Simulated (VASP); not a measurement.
AlAu2:

```
Al Au
1.0
     3.96501    0.00000    0.00000
     0.00000    3.96501    0.00000
     0.00000    0.00000    6.04982
Al Au
2 4
Direct
  0.00000 0.50000 0.70000
  0.50000 0.00000 0.30000
  0.00000 0.00000 0.00000
  0.50000 0.50000 0.00000
  0.00000 0.50000 0.27000
  0.50000 0.00000 0.73000
```

| Quantity | Value |
| --- | --- |
| Program | VASP 6.6.1 |
| Task | relaxation of cell and atoms |
| Functional | PBE |
| Potentials or basis | VASP PAW PBE potentials, release 64 (Al, Au) |
| Cutoff | 600 eV |
| k mesh | 4 × 4 × 4 |
| Occupations | gaussian, width 0.1 eV |
| Spin | no spin polarisation |

At the start: pressure 35.5 GPa; volume 15.85 Å³/atom.

Q: Where does the relaxation end?

A: Over 22 steps the energy falls by 480.5 meV/atom and the volume is 18.09 Å³/atom (+14.1 %); space group P4/nmm (No. 129, to 0.1 Å) before and after.

The path:
| step | energy change (eV) | largest force (eV/Å) | pressure (GPa) | volume (Å³) |
| --- | --- | --- | --- | --- |
| 1 | 0.0000 | 5.5601 | 35.51 | 95.11 |
| 2 | 0.0334 | 0.2639 | -13.90 | 152.13 |
| 3 | -2.3855 | 1.1180 | -4.13 | 116.82 |
| 4 | -2.4001 | 1.2556 | -2.88 | 115.39 |
| 5 | -2.4022 | 1.3480 | -2.05 | 114.49 |
| 6 | -2.5820 | 0.9634 | -0.81 | 111.84 |
| 7 | -2.7049 | 0.6932 | 2.37 | 107.60 |
| 8 | -2.7982 | 0.5386 | -0.16 | 108.91 |
| 9 | -2.8110 | 0.4524 | -1.39 | 109.61 |
| 10 | -2.8354 | 0.2617 | 0.19 | 107.78 |
| 11 | -2.8373 | 0.1883 | 0.87 | 107.10 |
| 12 | -2.8493 | 0.1928 | 0.29 | 107.52 |
| 13 | -2.8575 | 0.2455 | -0.51 | 108.22 |
| 14 | -2.8686 | 0.1709 | -0.21 | 108.00 |
| 15 | -2.8792 | 0.0257 | 0.42 | 107.61 |
| 16 | -2.8796 | 0.0129 | 0.61 | 107.50 |
| 17 | -2.8815 | 0.0527 | -0.16 | 108.34 |
| 18 | -2.8815 | 0.0479 | -0.10 | 108.27 |
| 19 | -2.8822 | 0.0556 | -0.04 | 108.28 |
| 20 | -2.8828 | 0.0657 | 0.08 | 108.29 |
| 21 | -2.8828 | 0.0680 | 0.12 | 108.30 |
| 22 | -2.8832 | 0.0322 | -0.12 | 108.56 |

Final structure:
```xyz
6
Lattice="4.0584 0.0000 0.0000 0.0000 4.0584 0.0000 0.0000 0.0000 6.5911" Properties=species:S:1:pos:R:3 pbc="T T T"
Al    0.0000    2.0292    4.7535
Al    2.0292    0.0000    1.8377
Au    0.0000    0.0000    0.0000
Au    2.0292    2.0292    0.0000
Au    0.0000    2.0292    2.2667
Au    2.0292    0.0000    4.3245
```

Caveat: the k points lie up to 0.39 Å⁻¹ apart in the final cell, too coarse for converged energies and pressures of a metal.

The PBE cell relaxation behind this (6 atoms in its input) took 18 min (wall time) on one MPI rank of AMD EPYC 7R43 (Zen 3). Command: `mpirun -np 1 vasp_std > vasp.out`. The host was shared with other jobs, which can slow a run.
